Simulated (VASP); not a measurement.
GaCo:

```
Ga Co
1.0
     2.88310    0.00000    0.00000
     0.00000    2.88310    0.00000
     0.00000    0.00000    2.88310
Ga Co
1 1
Direct
  0.50000 0.50000 0.50000
  0.00000 0.00000 0.00000
```

- Program: VASP 6.6.1
- Task: relaxation of cell and atoms
- Functional: LDA
- Potentials or basis: VASP PAW LDA potentials, release 64 (Ga_d, Co)
- Cutoff: 600 eV
- k mesh: 8 × 8 × 8
- Occupations: gaussian, width 0.1 eV
- Spin: no spin polarisation

At the start: pressure -13.7 GPa; volume 11.98 Å³/atom.

Question: Where does the relaxation end?

Answer: Over 3 steps the energy falls by 39.6 meV/atom and the volume is 11.13 Å³/atom (-7.1 %); space group Pm-3m (No. 221, to 0.1 Å) before and after.

Step by step:
```
step  energy change (eV)  largest force (eV/Å)  pressure (GPa)  volume (Å³)
   1              0.0000                0.0000          -13.67        23.97
   2              0.0173                0.0000           20.14        20.59
   3             -0.0793                0.0000           -0.23        22.26
```

Final structure:
```xyz
2
Lattice="2.8132 0.0000 0.0000 0.0000 2.8132 0.0000 0.0000 0.0000 2.8132" Properties=species:S:1:pos:R:3 pbc="T T T"
Ga    1.4066    1.4066    1.4066
Co    0.0000    0.0000    0.0000
```

Caveat: the run has no spin polarisation.

Cost: the LDA cell relaxation behind this (2 atoms in its input) needed 28 s (wall time) on one MPI rank of Intel Xeon (Emerald Rapids). Launch command: `mpirun -np 1 vasp_std > vasp.out`. The host was shared, so the time is rough.
